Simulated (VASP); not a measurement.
# Tl (P6_3/mmc) in VASP: single point with PBE

Aim: the single point of Tl with PBE.

Program: VASP 6.6.1. These are calculated values, not measurements. Logs are shortened: lines on timing, memory, paths and dates and some standing lists are left out, and cuts for length are marked.

## Step 1: The cell of the first run

It takes space group P6_3/mmc (No. 194, hexagonal). The conventional cell has a = 3.456 Å, b = 3.456 Å, c = 5.525 Å, α = 90.00°, β = 90.00°, γ = 120.00°. Tl (site symmetry -6m2) has 12 Tl at 3.41 to 3.46 Å within 4.5 Å.

## Step 2: Single point, PBE

INCAR

```
SYSTEM = Tl
PREC = Accurate ; ENCUT = 520
EDIFF = 1E-6 ; ISMEAR = 0
SIGMA = 0.15 ; LREAL = .False.
LASPH = .True. ; NELM = 80
ALGO = Fast ; ISIF = 2
LWAVE = .False. ; LCHARG = .True.
GGA = PE ; LELF = .True.
LVHAR = .True. ; NBANDS = 20
```

KPOINTS

```
Automatic mesh
0
Gamma
  18 18 10
  0 0 0
```

POSCAR

```
Tl
1.0
    3.4559983565      0.0000000000      0.0000000000
   -1.7279991783      2.9929823722      0.0000000000
    0.0000000000      0.0000000000      5.5250000000
Tl
2
Direct
    0.3333333333      0.6666666667      0.2500000000
    0.6666666667      0.3333333333      0.7500000000
```

Potentials or basis: VASP PAW PBE potentials, release 64 (Tl_d).

The run is started by

```
> cat potpaw_PBE.64/Tl_d/POTCAR > POTCAR
> mpirun -np 1 vasp_std > vasp.out
```

OUTCAR:

```text
SYSTEM = Tl
   PREC = Accurate
   ENCUT = 520
   EDIFF = 1E-6
   ISMEAR = 0
   LREAL = .False.
   LASPH = .True.
   NELM = 80
   ISIF = 2
   GGA = PE

 ion  position               nearest neighbor table
   1  0.333  0.667  0.250-   2 3.41   2 3.41   2 3.41   2 3.41   2 3.41   2 3.41
   2  0.667  0.333  0.750-   1 3.41   1 3.41   1 3.41   1 3.41   1 3.41   1 3.41

  LATTYP: Found a hexagonal cell.
 ALAT       =     3.4559983565
 C/A-ratio  =     1.5986697417

  Lattice vectors:

 A1 = (   3.4559983565,   0.0000000000,   0.0000000000)
 A2 = (  -1.7279991783,   2.9929823722,   0.0000000000)
 A3 = (   0.0000000000,   0.0000000000,   5.5250000000)

Analysis of symmetry for initial positions (statically):
=====================================================================
 Subroutine PRICEL returns:
 Original cell was already a primitive cell.

 Routine SETGRP: Setting up the symmetry group for a
 hexagonal supercell.

 Subroutine GETGRP returns: Found 24 space group operations
 (whereof 12 operations were pure point group operations)
 out of a pool of 24 trial point group operations.

The static configuration has the point symmetry D_3d.
 The point group associated with its full space group is D_6h.

Analysis of symmetry for dynamics (positions and initial velocities):
=====================================================================
 Subroutine PRICEL returns:
 Original cell was already a primitive cell.

 Routine SETGRP: Setting up the symmetry group for a
 hexagonal supercell.

 Subroutine GETGRP returns: Found 24 space group operations
 (whereof 12 operations were pure point group operations)
 out of a pool of 24 trial point group operations.

The dynamic configuration has the point symmetry D_3d.
 The point group associated with its full space group is D_6h.

 Subroutine INISYM returns: Found 24 space group operations
 (whereof 12 operations are pure point group operations),
 and found     1 'primitive' translations

----------------------------------------------------------------------------------------

                                     Primitive cell

  volume of cell :      57.1492

  direct lattice vectors                    reciprocal lattice vectors
     3.455998356  0.000000000  0.000000000     0.289351989  0.167057449  0.000000000
    -1.727999178  2.992982372  0.000000000     0.000000000  0.334114898  0.000000000
     0.000000000  0.000000000  5.525000000     0.000000000  0.000000000  0.180995475

  length of vectors
     3.455998356  3.455998357  5.525000000     0.334114898  0.334114898  0.180995475

  position of ions in fractional coordinates (direct lattice)
     0.333333333  0.666666667  0.250000000
     0.666666667  0.333333333  0.750000000

  ion indices of the primitive-cell ions
   primitive index   ion index
                 1           1
                 2           2

----------------------------------------------------------------------------------------

 KPOINTS: Automatic mesh

Automatic generation of k-mesh.
 Grid dimensions read from file:
 generate k-points for:   18   18   10

 Generating k-lattice:

  Cartesian coordinates                     Fractional coordinates (reciprocal lattice)
     0.016075111  0.009280969  0.000000000     0.055555556  0.000000000  0.000000000
     0.000000000  0.018561939  0.000000000     0.000000000  0.055555556  0.000000000
     0.000000000  0.000000000  0.018099548     0.000000000  0.000000000  0.100000000

  Length of vectors
     0.018561939  0.018561939  0.018099548

  Shift w.r.t. Gamma in fractional coordinates (k-lattice)
     0.000000000  0.000000000  0.000000000

 Subroutine IBZKPT returns following result:
 ===========================================

 Found    222 irreducible k-points:

 Following reciprocal coordinates:
            Coordinates               Weight
  0.000000  0.000000  0.000000      1.000000
  0.055556  0.000000  0.000000      6.000000
  0.111111  0.000000  0.000000      6.000000
  0.166667  0.000000  0.000000      6.000000
  0.222222  0.000000  0.000000      6.000000
  0.277778 -0.000000  0.000000      6.000000
[... 16 lines left out ...]
  0.333333  0.111111  0.000000     12.000000
  0.388889  0.111111  0.000000     12.000000
 [... further k-points ...]
   k-points           NKPTS =    222   k-points in BZ     NKDIM =    222   number of bands    NBANDS=     20
   number of dos      NEDOS =    301   number of ions     NIONS =      2
   total plane-waves  NPLWV =  32928
   dimension x,y,z NGX =    28 NGY =   28 NGZ =   42
   dimension x,y,z NGXF=    56 NGYF=   56 NGZF=   84
   ions per type =               2
   NGX,Y,Z   is equivalent  to a cutoff of  13.47, 13.47, 12.64 a.u.
   NGXF,Y,Z  is equivalent  to a cutoff of  26.94, 26.94, 25.28 a.u.
 SYSTEM =  Tl
   PREC   = accura    normal or accurate (medium, high low for compatibility)
   ISTART =      0    job   : 0-new  1-cont  2-samecut
   ICHARG =      2    charge: 1-file 2-atom 10-const
   ISPIN  =      1    spin polarized calculation?
   LNONCOLLINEAR =      F non collinear calculations
   LSORBIT =      F    spin-orbit coupling
   LASPH  =      T    aspherical Exc in radial PAW
   ENCUT  =  520.0 eV  38.22 Ry    6.18 a.u.   6.43  6.43 10.27*2*pi/ulx,y,z
   NELM   =     80;   NELMIN=  2; NELMDL= -5     # of ELM steps
   EDIFF  = 0.1E-05   stopping-criterion for ELM
   LREAL  =      F    real-space projection
   EDIFFG = 0.1E-04   stopping-criterion for IOM
   NSW    =      0    number of steps for IOM
   IBRION =     -1    ionic relax: 0-MD 1-quasi-New 2-CG
   NFREE  =      0    steps in history (QN), initial steepest desc. (CG)
   ISIF   =      2    stress and relaxation
   ISYM   =      2    0-nonsym 1-usesym 2-fastsym
   POTIM  = 0.5000    time-step for ionic-motion
   TEBEG  =    0.0;   TEEND  =   0.0 temperature during run
   PSTRESS=    0.0 pullay stress
   NELECT =      26.0000    total number of electrons
   NUPDOWN=      -1.0000    fix difference up-down
   EMIN   =  10.00;   EMAX   =-10.00  energy-range for DOS
   EFERMI =   0.00;   METHOD = LEGACY
   ISMEAR =     0;   SIGMA  =   0.15  broadening in eV -4-tet -1-fermi 0-gaus
   EFERMI_NEDOS =   21; number of points for ismear=-14 and -15
   IALGO  =     68    algorithm
   IMIX   =      4    mixing-type and parameters
     AMIX     =   0.40;   BMIX     =  1.00
     AMIX_MAG =   1.60;   BMIX_MAG =  1.00
  volume/ion in A,a.u.               =      28.57       192.83
  Fermi-wavevector in a.u.,A,eV,Ry     =   1.259107  2.379367 21.570001  1.585350
  Thomas-Fermi vector in A             =   2.392683
   LORBIT       =      0    0 simple, 1 ext, 2 COOP (PROOUT), +10 PAW based schemes
   GGA     = PE    functional components
   LHFCALC =     F    Hartree Fock is set to
   AEXX    =    0.0000 exact exchange contribution
   IVDW    =     0    specifies the selected vdW correction
   LEPSILON=     F    determine dielectric tensor
   LRPA    =     F    only Hartree local field effects (RPA)
 non-spin polarized calculation
 RMM-DIIS sequential band-by-band and
 Gauss-broadening in eV      SIGMA  =   0.15
  energy-cutoff  :      520.00
  volume of cell :       57.15
 maximum number of plane-waves:      1570
 NGX is ok and might be reduce to    28

 number of electron      26.0000004 magnetization

 Free energy of the ion-electron system (eV)
  ---------------------------------------------------
  ext. energy  EPLUGINS =         0.00000000
  ---------------------------------------------------
  free energy    TOTEN  =        -4.40667548 eV

  energy without entropy =       -4.39674886  energy(sigma->0) =       -4.40171217

 E-fermi :   6.6089     XC(G=0): -10.1945

 val. band max:        6.6022080237   @ k =   0.2778   0.1667   0.5000
 cond. band min:       6.6150700903   @ k =   0.2778   0.1111   0.0000
 fundamental gap:      0.0128620666
 Fermi energy:         6.6088560488

 k-point     1 :       0.0000    0.0000    0.0000
  band No.  band energies     occupation
      1      -5.2276      2.00000
      2      -4.9981      2.00000
      3      -4.9812      2.00000
      4      -4.9812      2.00000
      5      -4.9277      2.00000
      6      -4.9277      2.00000
[... 12 lines left out ...]
     19      17.4115      0.00000
     20      17.5066      0.00000

 k-point     2 :       0.0556    0.0000    0.0000
  band No.  band energies     occupation
      1      -5.2165      2.00000
      2      -5.0171      2.00000
      3      -4.9679      2.00000
      4      -4.9595      2.00000
      5      -4.9286      2.00000
      6      -4.9153      2.00000
[... 12 lines left out ...]
     19      17.4924      0.00000
     20      17.7996      0.00000

 k-point     3 :       0.1111    0.0000    0.0000
  band No.  band energies     occupation
      1      -5.1915      2.00000
      2      -5.0388      2.00000
      3      -4.9394      2.00000
      4      -4.9293      2.00000
      5      -4.9172      2.00000
      6      -4.8930      2.00000
[... 12 lines left out ...]
     19      17.2412      0.00000
     20      18.3732      0.00000

 k-point     4 :       0.1667    0.0000    0.0000
  band No.  band energies     occupation
      1      -5.1816      2.00000
      2      -5.0401      2.00000
      3      -4.9469      2.00000
      4      -4.9312      2.00000
      5      -4.9109      2.00000
      6      -4.8696      2.00000
[... 12 lines left out ...]
     19      16.9532      0.00000
     20      18.4435      0.00000

 k-point     5 :       0.2222    0.0000    0.0000
  band No.  band energies     occupation
      1      -5.2061      2.00000
      2      -5.0290      2.00000
      3      -4.9829      2.00000
      4      -4.9400      2.00000
      5      -4.9397      2.00000
      6      -4.8084      2.00000
[... 12 lines left out ...]
     19      16.5204      0.00000
     20      17.8675      0.00000

 k-point     6 :       0.2778   -0.0000    0.0000
  band No.  band energies     occupation
      1      -5.2462      2.00000
      2      -5.0443      2.00000
      3      -5.0426      2.00000
      4      -4.9686      2.00000
      5      -4.9012      2.00000
      6      -4.7392      2.00000
[... 12 lines left out ...]
     19      15.9948      0.00000
     20      17.3433      0.00000

 k-point     7 :       0.3333    0.0000    0.0000
  band No.  band energies     occupation
      1      -5.2869      2.00000
      2      -5.1018      2.00000
      3      -5.0714      2.00000
      4      -4.9945      2.00000
      5      -4.8575      2.00000
      6      -4.7596      2.00000
[... 12 lines left out ...]
     19      15.5094      0.00000
     20      16.9276      0.00000
[... 277 lines left out ...]
 k-point    20 :       0.1667    0.1111    0.0000
  band No.  band energies     occupation
      1      -5.1551      2.00000
      2      -5.0791      2.00000
      3      -4.9999      2.00000
      4      -4.9556      2.00000
      5      -4.9104      2.00000
      6      -4.8278      2.00000
[... 12 lines left out ...]
     19      16.7843      0.00000
     20      17.1072      0.00000

 k-point    21 :       0.2222    0.1111    0.0000
  band No.  band energies     occupation
      1      -5.1927      2.00000
      2      -5.0602      2.00000
      3      -5.0568      2.00000
      4      -4.9771      2.00000
      5      -4.8957      2.00000
      6      -4.7703      2.00000
[... 12 lines left out ...]
     19      16.2263      0.00000
     20      16.8610      0.00000

 k-point    22 :       0.2778    0.1111    0.0000
  band No.  band energies     occupation
      1      -5.2315      2.00000
      2      -5.1187      2.00000
      3      -5.0518      2.00000
      4      -4.9943      2.00000
      5      -4.8646      2.00000
      6      -4.7653      2.00000
[... 12 lines left out ...]
     19      15.8220      0.00000
     20      16.6312      0.00000

 k-point    23 :       0.3333    0.1111    0.0000
  band No.  band energies     occupation
      1      -5.2633      2.00000
      2      -5.1668      2.00000
      3      -5.0596      2.00000
      4      -5.0063      2.00000
      5      -4.8284      2.00000
      6      -4.7942      2.00000
[... 12 lines left out ...]
     19      15.5416      0.00000
     20      16.4591      0.00000

 k-point    24 :       0.3889    0.1111    0.0000
  band No.  band energies     occupation
      1      -5.2840      2.00000
      2      -5.1981      2.00000
      3      -5.0685      2.00000
      4      -5.0132      2.00000
      5      -4.8130      2.00000
      6      -4.8020      2.00000
[... 12 lines left out ...]
     19      15.3752      0.00000
     20      16.3543      0.00000

 [... further k-points ...]

------------------------ aborting loop because EDIFF is reached ----------------------------------------

  FORCE on cell =-STRESS in cart. coord.  units (eV):
  Direction    XX          YY          ZZ          XY          YZ          ZX
  --------------------------------------------------------------------------------------
  -------------------------------------------------------------------------------------
  Total        1.1468818      1.1468818      1.0992252     -0.0000000      0.0000000      0.0000000
  in kB       32.1528359     32.1528359     30.8167812     -0.0000000      0.0000000      0.0000000
  external PRESSURE =      31.7074843 kB  Pullay stress =       0.0000000 kB

 VOLUME and BASIS-vectors are now :
 -----------------------------------------------------------------------------
  energy-cutoff  :      520.00
  volume of cell :       57.15
      direct lattice vectors                 reciprocal lattice vectors
     3.455998356  0.000000000  0.000000000     0.289351989  0.167057449  0.000000000
    -1.727999178  2.992982372  0.000000000     0.000000000  0.334114898  0.000000000
     0.000000000  0.000000000  5.525000000     0.000000000  0.000000000  0.180995475

 POSITION                                       TOTAL-FORCE (eV/Angst)
 -----------------------------------------------------------------------------------
     -0.00000      1.99532      1.38125         0.000000     -0.000000      0.000000
      1.72800      0.99766      4.14375        -0.000000      0.000000      0.000000
 -----------------------------------------------------------------------------------
    total drift:                                0.000000     -0.000000      0.000000

  FREE ENERGIE OF THE ION-ELECTRON SYSTEM (eV)
  ---------------------------------------------------
  free  energy   TOTEN  =        -4.4066754777 eV

  energy  without entropy=       -4.3967488613  energy(sigma->0) =       -4.40171217
```

Wall time 2 min (1 thread of Intel Xeon Platinum 8488C (Sapphire Rapids), shared host); peak memory 0.32 GiB.

What came out:

```yaml
Free_energy: -4.4067 eV
Pressure: 3.2 GPa
Band_gap_on_the_k_mesh: zero (bands 13 and 14 overlap by 5.79 eV)
```

Stress tensor (GPa, compression positive):
```
3.22 0.00 0.00
0.00 3.22 0.00
0.00 0.00 3.08
```

Caveat: the cell stands under pressure; spin-orbit coupling is left out, which moves the levels of the heavy elements.
